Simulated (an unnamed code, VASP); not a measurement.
# Two plane-wave programs on MgCd2S3

INCAR

```
ALGO = Normal ; EDIFF = 1E-6
EDIFFG = -0.025 ; ENCUT = 600
GGA = PE ; IBRION = 2
ISIF = 3 ; ISMEAR = 0
LASPH = T ; LCHARG = F
LREAL = F ; LWAVE = F
NELM = 100 ; NSW = 80
PREC = Accurate ; SIGMA = 0.1
```

Contents of KPOINTS:

```
k-points
0
Gamma
  6 6 1
```

File POSCAR:

```
MgCd2S3
1.0
    4.1603756632     -0.1121736141      0.0433676797
   -2.1773330311      3.6050462030     -0.0300994002
    0.2120746402     -0.0475198387     19.7280098466
Mg Cd S
2 4 6
Direct
    0.6685079228      0.2963741219      0.1606887808
    0.7725402923      0.4104262882      0.6654926806
   -0.0143651962      0.0251800836     -0.0045034566
   -0.0166816871      0.0352604229      0.4968162065
    0.3501522507      0.6166923756      0.3293805378
    0.3084743684      0.6534197631      0.8378458552
    0.2955068817      0.6445076435      0.4508122568
    0.3101640566      0.6415872236      0.9646631399
    0.7144339534      0.3434872243      0.2956460169
    0.6336610722      0.3580735294      0.7888961399
   -0.0054890557     -0.0100217964      0.1293779913
   -0.0169048590     -0.0149868798      0.6348838510
```

Input for the unnamed code:

```yaml
crystal:
  lattice:
    - [4.1603756633, -0.1121736142, 0.0433676797]
    - [-2.1773330311, 3.605046203, -0.0300994002]
    - [0.2120746401, -0.0475198387, 19.7280098298]
  atoms:
    - { symbol: Mg, position: [0.6685079228, 0.2963741219, 0.160688781] }
    - { symbol: Mg, position: [0.7725402923, 0.4104262882, 0.6654926808] }
    - { symbol: Cd, position: [0.9856348038, 1.0251800836, -0.0045034566] }
    - { symbol: Cd, position: [0.9833183129, 1.0352604229, 0.4968162065] }
    - { symbol: Cd, position: [0.3501522507, 0.6166923756, 0.3293805375] }
    - { symbol: Cd, position: [0.3084743684, 0.6534197631, 0.8378458549] }
    - { symbol: S, position: [0.2955068817, 0.6445076435, 0.4508122567] }
    - { symbol: S, position: [0.3101640566, 0.6415872236, 0.9646631399] }
    - { symbol: S, position: [0.7144339534, 0.3434872243, 0.295646017] }
    - { symbol: S, position: [0.6336610722, 0.3580735294, 0.78889614] }
    - { symbol: S, position: [-0.0054890557, -0.0100217964, 0.1293779914] }
    - { symbol: S, position: [-0.016904859, -0.0149868798, 0.634883851] }
basis:
  ecutwfc: 420
kpoints:
  mp_grid: { grid: [6, 6, 1] }
hamiltonian:
  xc: pbe
scf:
  occupations: { method: gaussian, width: 0.1 }
  lower_state_search: "off"
output:
  forces: true
  stress: true
  eigenvalues: true
relax:
  adjacent_minimum: "off"
  f_tol: 0.025
  max_steps: 60
  cell: { stress_tol: 0.25 }
```

Change from the starting cell: cell x2, atoms moved at random (sigma 0.15 Å) and cell strained at random (1.5 %), then relaxed without symmetry.

Alike in both runs: task relaxation of cell and atoms; functional PBE; k mesh 6 × 6 × 1; occupations gaussian, width 0.1 eV; no spin polarisation.

```csv
,VASP,unnamed code
version,VASP 6.6.1,unnamed code
potentials or method,"VASP PAW PBE potentials, release 64 (Mg, Cd, S)","scalar-relativistic, plane waves, PAW"
plane-wave cutoff (eV),600,420
valence electrons in the cell,88,136
```

|  | VASP | unnamed code | unnamed code less VASP |
| --- | --- | --- | --- |
| gap on the k mesh at the Fermi level, each at its own relaxed structure (eV) | 1.52 | 1.52 | +0.004 |
| relaxed volume (Å³/atom) | 25.09 | 25.06 | -0.032 |
| relaxed length of the cell vector where the two differ most in proportion (Å) | 4.142 | 4.147 | +0.0041 |

VASP's potentials hold 88 valence electrons a cell and the unnamed code's 136, so a difference there can come from the potentials and not from the codes.

Run times:

- unnamed code: 228 s of wall time on 1 thread of an Arm Neoverse V2, started by `dft run input.yaml --threads 1 --pin off --max-ram 2560MiB --backend cpu --events-out ev --progress --plain --runs-dir out`.

Each run was timed once on a shared host, so it is rough. The unnamed code's time covers its whole relaxation, of 5 steps. The unnamed code was a development build. These times show the scale of the cost.
